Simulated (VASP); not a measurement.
# GaP (e600) (Imm2) in VASP: notebook

Runs on GaP (e600). Level: PBEsol. Tasks: relaxation of the atoms.

All numbers are computed with VASP 6.6.1; they aren't measurements. Logs are shortened: lines on timing, memory, paths and dates and some standing lists are left out, and cuts for length are marked.

## (1) The cell of the first run

The structure is orthorhombic, space group Imm2 (No. 44). Conventional cell: a = 3.807 Å, b = 3.848 Å, c = 5.462 Å, α = 90.00°, β = 90.00°, γ = 90.00°. Within 3.1 Å of Ga (site symmetry mm2) lie 4 P at 2.35 Å. Within 3.1 Å of P (site symmetry mm2) lie 4 Ga at 2.35 Å.

## (2) Relaxation of the atoms, PBEsol (strained cell)

Input file INCAR:

```
PREC     = Accurate       # precision mode
ENCUT    = 450            # plane-wave cutoff, eV
EDIFF    = 1E-7           # SCF threshold, eV
ISMEAR   = 0              # smearing method
SIGMA    = 0.02           # smearing width, eV
LREAL    = False          # projectors in reciprocal space
LASPH    = True           # aspherical terms in the spheres
NELM     = 120            # most SCF steps
ALGO     = Normal         # electronic algorithm
ISIF     = 2              # what is computed and relaxed
LWAVE    = False          # write WAVECAR
LCHARG   = False          # write CHGCAR
GGA      = PS             # functional
IBRION   = 2              # ionic algorithm
NSW      = 60             # ionic steps
EDIFFG   = -0.002         # ionic threshold
GGA_COMPAT= False        
NELMIN   = 4
```

Input file KPOINTS:

```
Automatic mesh
0
Gamma
  8 8 8
```

Input file POSCAR:

```
GaP
1.0
   -0.0144209193      2.7066636922      2.7310958729
    2.7066636922     -0.0144209193      2.7310958729
    2.6922427728      2.6922427728      0.0000000000
Ga P
1 1
Direct
   -0.0007741659     -0.0007741659      0.0007741659
    0.2507741659      0.2507741659      0.2492258341
```

Potentials or basis: VASP PAW PBE potentials, release 64 (Ga_d, P).

Launch:

```sh
$ cat potpaw_PBE.64/Ga_d/POTCAR potpaw_PBE.64/P/POTCAR > POTCAR
$ mpirun -np 1 vasp_std > vasp.out
```

OUTCAR:

```text
PREC = Accurate
   ENCUT = 450
   EDIFF = 1E-7
   ISMEAR = 0
   LREAL = False
   LASPH = True
   NELM = 120
   ISIF = 2
   GGA = PS
   IBRION = 2
   NSW = 60
   EDIFFG = -0.002
   NELMIN = 4

 ion  position               nearest neighbor table
   1  0.999  0.999  0.001-   2 2.35   2 2.35   2 2.35   2 2.35
   2  0.251  0.251  0.249-   1 2.35   1 2.35   1 2.35   1 2.35

  LATTYP: Found a body centered orthorhombic cell.
 ALAT       =     3.8074062425
 B/A-ratio  =     1.0107129413
 C/A-ratio  =     1.4346227846

  Lattice vectors:

 A1 = (   0.0144209193,  -2.7066636922,  -2.7310958729)
 A2 = (  -0.0144209194,   2.7066636921,  -2.7310958729)
 A3 = (   2.7066636922,  -0.0144209193,   2.7310958729)

Analysis of symmetry for initial positions (statically):
=====================================================================
 Subroutine PRICEL returns:
 Original cell was already a primitive cell.

 Routine SETGRP: Setting up the symmetry group for a
 body centered orthorhombic supercell.

 Subroutine GETGRP returns: Found  4 space group operations
 (whereof  4 operations were pure point group operations)
 out of a pool of  8 trial point group operations.

The static configuration has the point symmetry C_2v.

Analysis of symmetry for dynamics (positions and initial velocities):
=====================================================================
 Subroutine PRICEL returns:
 Original cell was already a primitive cell.

 Routine SETGRP: Setting up the symmetry group for a
 body centered orthorhombic supercell.

 Subroutine GETGRP returns: Found  4 space group operations
 (whereof  4 operations were pure point group operations)
 out of a pool of  8 trial point group operations.

The dynamic configuration has the point symmetry C_2v.

 Subroutine INISYM returns: Found  4 space group operations
 (whereof  4 operations are pure point group operations),
 and found     1 'primitive' translations

----------------------------------------------------------------------------------------

                                     Primitive cell

  volume of cell :      40.0150

  direct lattice vectors                    reciprocal lattice vectors
    -0.014420919  2.706663692  2.731095873    -0.183750258  0.183750258  0.183076693
     2.706663692 -0.014420919  2.731095873     0.183750258 -0.183750258  0.183076693
     2.692242773  2.692242773  0.000000000     0.185718764  0.185718764 -0.183076693

  length of vectors
     3.845142517  3.845142517  3.807406242     0.317876376  0.317876376  0.320156202

  position of ions in fractional coordinates (direct lattice)
     0.999225834  0.999225834  0.000774166
     0.250774166  0.250774166  0.249225834

  ion indices of the primitive-cell ions
   primitive index   ion index
                 1           1
                 2           2

----------------------------------------------------------------------------------------

 KPOINTS: Automatic mesh

Automatic generation of k-mesh.
 Grid dimensions read from file:
 generate k-points for:    8    8    8

 Generating k-lattice:

  Cartesian coordinates                     Fractional coordinates (reciprocal lattice)
    -0.022968782  0.022968782  0.022884587     0.125000000  0.000000000  0.000000000
     0.022968782 -0.022968782  0.022884587     0.000000000  0.125000000  0.000000000
     0.023214845  0.023214845 -0.022884587    -0.000000000 -0.000000000  0.125000000

  Length of vectors
     0.039734547  0.039734547  0.040019525

  Shift w.r.t. Gamma in fractional coordinates (k-lattice)
[... 55 lines left out ...]
   NSW    =     60    number of steps for IOM
   IBRION =      2    ionic relax: 0-MD 1-quasi-New 2-CG
   NFREE  =      1    steps in history (QN), initial steepest desc. (CG)
   ISIF   =      2    stress and relaxation
   ISYM   =      2    0-nonsym 1-usesym 2-fastsym
   POTIM  = 0.5000    time-step for ionic-motion
   TEBEG  =    0.0;   TEEND  =   0.0 temperature during run
   PSTRESS=    0.0 pullay stress
   NELECT =      18.0000    total number of electrons
   NUPDOWN=      -1.0000    fix difference up-down
   EMIN   =  10.00;   EMAX   =-10.00  energy-range for DOS
   EFERMI =   0.00;   METHOD = LEGACY
   ISMEAR =     0;   SIGMA  =   0.02  broadening in eV -4-tet -1-fermi 0-gaus
   EFERMI_NEDOS =   21; number of points for ismear=-14 and -15
   IALGO  =     38    algorithm
   IMIX   =      4    mixing-type and parameters
     AMIX     =   0.40;   BMIX     =  1.00
     AMIX_MAG =   1.60;   BMIX_MAG =  1.00
  volume/ion in A,a.u.               =      20.01       135.02
  Fermi-wavevector in a.u.,A,eV,Ry     =   1.254367  2.370410 21.407902  1.573436
  Thomas-Fermi vector in A             =   2.388175
   LORBIT       =      0    0 simple, 1 ext, 2 COOP (PROOUT), +10 PAW based schemes
   GGA     = PS    functional components
   LHFCALC =     F    Hartree Fock is set to
   AEXX    =    0.0000 exact exchange contribution
   IVDW    =     0    specifies the selected vdW correction
   LEPSILON=     F    determine dielectric tensor
   LRPA    =     F    only Hartree local field effects (RPA)
 conjugate gradient relaxation of ions
 non-spin polarized calculation
 Gauss-broadening in eV      SIGMA  =   0.02
  energy-cutoff  :      450.00
  volume of cell :       40.02
 maximum number of plane-waves:       889
   NGX = 13   NGY = 13   NGZ = 13

--------------------------------------- Ionic step        1  -------------------------------------------

 number of electron      18.0000010 magnetization

 Free energy of the ion-electron system (eV)
  ---------------------------------------------------
  ext. energy  EPLUGINS =         0.00000000
  ---------------------------------------------------
  free energy    TOTEN  =        -9.91883311 eV

  energy without entropy =       -9.91883311  energy(sigma->0) =       -9.91883311

------------------------ aborting loop because EDIFF is reached ----------------------------------------

  FORCE on cell =-STRESS in cart. coord.  units (eV):
  Direction    XX          YY          ZZ          XY          YZ          ZX
  --------------------------------------------------------------------------------------
  -------------------------------------------------------------------------------------
  Total        0.1278194      0.1278194     -0.0451444      0.1810459     -0.0000000     -0.0000000
  in kB        5.1178104      5.1178104     -1.8075548      7.2489653     -0.0000000     -0.0000000
  external PRESSURE =       2.8093553 kB  Pullay stress =       0.0000000 kB

 VOLUME and BASIS-vectors are now :
 -----------------------------------------------------------------------------
  energy-cutoff  :      450.00
  volume of cell :       40.02
      direct lattice vectors                 reciprocal lattice vectors
    -0.014420919  2.706663692  2.731095873    -0.183750258  0.183750258  0.183076693
     2.706663692 -0.014420919  2.731095873     0.183750258 -0.183750258  0.183076693
     2.692242773  2.692242773  0.000000000     0.185718764  0.185718764 -0.183076693

 POSITION                                       TOTAL-FORCE (eV/Angst)
 -----------------------------------------------------------------------------------
      2.69224      2.69224      5.45796         0.000000      0.000000      0.002653
      1.34612      1.34612      1.36978        -0.000000     -0.000000     -0.002653
 -----------------------------------------------------------------------------------
    total drift:                               -0.000000     -0.000000      0.000225

  FREE ENERGIE OF THE ION-ELECTRON SYSTEM (eV)
  ---------------------------------------------------
  free  energy   TOTEN  =        -9.9188331059 eV

  energy  without entropy=       -9.9188331059  energy(sigma->0) =       -9.91883311

--------------------------------------- Ionic step        2  -------------------------------------------

 number of electron      18.0000010 magnetization

 Free energy of the ion-electron system (eV)
  ---------------------------------------------------
  ext. energy  EPLUGINS =         0.00000000
  ---------------------------------------------------
  free energy    TOTEN  =        -9.91883345 eV

  energy without entropy =       -9.91883345  energy(sigma->0) =       -9.91883345

 E-fermi :   4.8264     XC(G=0): -10.0738

 val. band max:        4.7491649382   @ k =   0.0000   0.0000   0.0000
 cond. band min:       6.1593547397   @ k =   0.5000  -0.0000   0.5000
 fundamental gap:      1.4101898015
 Fermi energy:         4.8263923042

 k-point     1 :       0.0000    0.0000    0.0000
  band No.  band energies     occupation
      1      -9.8762      2.00000
      2      -9.8736      2.00000
      3      -9.8733      2.00000
      4      -9.7706      2.00000
      5      -9.7696      2.00000
      6      -7.9244      2.00000
      7       4.6520      2.00000
      8       4.6618      2.00000
      9       4.7492      2.00000
     10       6.5276      0.00000
     11       8.4421      0.00000
     12       8.5299      0.00000
     13       8.5698      0.00000
[... 354 lines left out ...]
  band No.  band energies     occupation
      1      -9.9224      2.00000
      2      -9.8566      2.00000
      3      -9.8539      2.00000
      4      -9.7783      2.00000
      5      -9.7633      2.00000
      6      -7.1902      2.00000
      7       1.3478      2.00000
      8       3.4911      2.00000
      9       3.5841      2.00000
     10       7.5832      0.00000
     11       8.6175      0.00000
     12      10.2250      0.00000
     13      10.3302      0.00000

 [... further k-points ...]
[... 5 lines left out ...]
  --------------------------------------------------------------------------------------
  -------------------------------------------------------------------------------------
  Total        0.1278002      0.1278002     -0.0451340      0.1829559     -0.0000000     -0.0000000
  in kB        5.1170399      5.1170399     -1.8071391      7.3254429     -0.0000000     -0.0000000
  external PRESSURE =       2.8089802 kB  Pullay stress =       0.0000000 kB

 VOLUME and BASIS-vectors are now :
 -----------------------------------------------------------------------------
  energy-cutoff  :      450.00
  volume of cell :       40.02
      direct lattice vectors                 reciprocal lattice vectors
    -0.014420919  2.706663692  2.731095873    -0.183750258  0.183750258  0.183076693
     2.706663692 -0.014420919  2.731095873     0.183750258 -0.183750258  0.183076693
     2.692242773  2.692242773  0.000000000     0.185718764  0.185718764 -0.183076693

 POSITION                                       TOTAL-FORCE (eV/Angst)
 -----------------------------------------------------------------------------------
      2.69224      2.69224      5.45809        -0.000000     -0.000000     -0.000070
      1.34612      1.34612      1.36965         0.000000      0.000000      0.000070
 -----------------------------------------------------------------------------------
    total drift:                               -0.000000     -0.000000      0.000038

  FREE ENERGIE OF THE ION-ELECTRON SYSTEM (eV)
  ---------------------------------------------------
  free  energy   TOTEN  =        -9.9188334535 eV

  energy  without entropy=       -9.9188334535  energy(sigma->0) =       -9.91883345

 reached required accuracy - stopping structural energy minimisation
```

It took 1.9 min on 1 thread of Intel Xeon 8259CL, shared host; peak memory 0.18 GiB.

What came out:

```yaml
Free_energy: -9.9188 eV
Energy_gained_by_relaxing: 0.0 meV/atom
Ionic_steps: 2
Pressure_after_relaxing: 0.3 GPa
Band_gap_on_the_k_mesh: 1.41 eV, indirect (least direct gap 1.78 eV)
```

Final structure:
```cif
data_structure
_symmetry_space_group_name_H-M 'P 1'
_symmetry_Int_Tables_number 1
_cell_length_a 3.8451
_cell_length_b 3.8451
_cell_length_c 3.8074
_cell_angle_alpha 60.324
_cell_angle_beta 60.324
_cell_angle_gamma 60.053
_cell_volume 40.02
loop_
_atom_site_label
_atom_site_type_symbol
_atom_site_fract_x
_atom_site_fract_y
_atom_site_fract_z
_atom_site_occupancy
Ga1 Ga 0.99925 0.99925 0.00075 1
P1 P 0.25075 0.25075 0.24925 1
```

Caveat: the cell differs from its parent crystal (strained cell); the PAW data sets were made with another functional, which shifts forces and pressure a little. A k mesh can miss the band edges.

## (3) Relaxation of the atoms, PBEsol (strained cell)

Input file INCAR:

```
SYSTEM = GaP
PREC = Accurate
ENCUT = 450
EDIFF = 1E-7
ISMEAR = 0
SIGMA = 0.02
LREAL = .False.
LASPH = .True.
NELM = 120
ALGO = Normal
ISIF = 2
LWAVE = .False.
LCHARG = .False.
GGA = PS
IBRION = 2
NSW = 60
EDIFFG = -0.002
GGA_COMPAT = .False.
NELMIN = 4
```

Input file KPOINTS:

```
regular mesh
0
Gamma
  8 8 8
  0 0 0
```

Input file POSCAR:

```
GaP
1.0
   -0.0139008671      2.7061436399      2.7312485393
    2.7061436399     -0.0139008671      2.7312485393
    2.6922427728      2.6922427728      0.0000000000
Ga P
1 1
Direct
   -0.0007741659     -0.0007741659      0.0007741659
    0.2507741659      0.2507741659      0.2492258341
```

Potentials or basis: VASP PAW PBE potentials, release 64 (Ga_d, P).

Launch:

```sh
$ cat potpaw_PBE.64/Ga_d/POTCAR potpaw_PBE.64/P/POTCAR > POTCAR
$ mpirun -np 1 vasp_std > vasp.out
```

It took 1.9 min on 1 thread of Intel Xeon 8259CL, shared host; peak memory 0.18 GiB.

Results (log left out):

```yaml
Free_energy: -9.9188 eV
Energy_gained_by_relaxing: 0.0 meV/atom
Ionic_steps: 2
Pressure_after_relaxing: 0.3 GPa
Band_gap_on_the_k_mesh: 1.41 eV, indirect (least direct gap 1.78 eV)
```

Stress tensor (GPa, compression positive):
```
 0.55  0.71  0.00
 0.71  0.55  0.00
 0.00  0.00 -0.17
```

Final structure:
```cif
data_structure
_symmetry_space_group_name_H-M 'P 1'
_symmetry_Int_Tables_number 1
_cell_length_a 3.8449
_cell_length_b 3.8449
_cell_length_c 3.8074
_cell_angle_alpha 60.322
_cell_angle_beta 60.322
_cell_angle_gamma 60.032
_cell_volume 40.00
loop_
_atom_site_label
_atom_site_type_symbol
_atom_site_fract_x
_atom_site_fract_y
_atom_site_fract_z
_atom_site_occupancy
Ga1 Ga 0.99928 0.99928 0.00072 1
P1 P 0.25072 0.25072 0.24927 1
```

Levels at points of the mesh, in eV from the valence-band top:
```tsv
k point	band 5	band 6	band 7	band 8	band 9	band 10	band 11	band 12	band 13
(0.00, 0.00, 0.00)	-14.52	-12.68	-0.10	-0.08	0.00	1.78	3.70	3.78	3.82
(0.50, 0.00, 0.00)	-14.51	-10.57	-6.84	-1.24	-1.12	1.61	4.57	4.67	8.08
(0.50, 0.50, 0.00)	-14.50	-9.65	-6.97	-2.84	-2.71	1.45	1.73	10.56	10.61
(0.00, 0.00, 0.50)	-14.51	-10.52	-6.81	-1.25	-1.21	1.51	4.54	4.58	8.02
(0.50, 0.00, 0.50)	-14.50	-9.60	-6.90	-2.84	-2.83	1.41	1.61	10.55	10.57
```

Caveat: the cell differs from its parent crystal (strained cell); the PAW data sets were made with another functional, which shifts forces and pressure a little. A k mesh can miss the band edges.
